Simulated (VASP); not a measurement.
Sc: single point with r2SCAN

The system is Sc.

```
CELL_PARAMETERS angstrom
3.32807 0.00000 0.00000
-1.66404 2.88219 0.00000
0.00000 0.00000 5.21215
ATOMIC_POSITIONS crystal
Sc 0.33333 0.66667 0.25000
Sc 0.66667 0.33333 0.75000
```

```yaml
Program: VASP 6.6.1
Task: single point
Functional: r2SCAN
Potentials_or_basis: VASP PAW PBE potentials, release 64 (Sc_sv)
Cutoff: 520 eV
k_mesh: 11 × 11 × 6
Occupations: methfessel-paxton, width 0.6 eV
Spin: no spin polarisation
Dipole_correction: no
Further_INCAR_settings: ALGO = Normal; EDIFF = 1e-07; NBANDS = 18
```

| Item | Value |
| --- | --- |
| Pressure | 0.2 GPa |
| Band gap on the k mesh | zero (bands 11 and 12 overlap by 1.52 eV) |

Stress tensor (GPa, compression positive):
```
0.07 0.00 0.00
0.00 0.07 0.00
0.00 0.00 0.36
```

Levels at points of the mesh, in eV from the Fermi level:
| k point | band 9 | band 10 | band 11 | band 12 | band 13 | band 14 |
| --- | --- | --- | --- | --- | --- | --- |
| (0.00, 0.00, 0.00) | -5.48 | -1.69 | 0.38 | 1.79 | 1.79 | 2.02 |
| (0.00, 0.00, 0.50) | -3.88 | -3.88 | 1.06 | 1.06 | 1.71 | 1.71 |

Wall time 5.1 min on 1 thread of Intel(R) Xeon(R) Platinum 8488C (Sapphire Rapids), with other jobs on the host, peak memory 0.2 GiB.

Caveat: so wide a smearing shifts energies and pressures; the PAW data sets were made with another functional, which shifts forces and pressure a little.
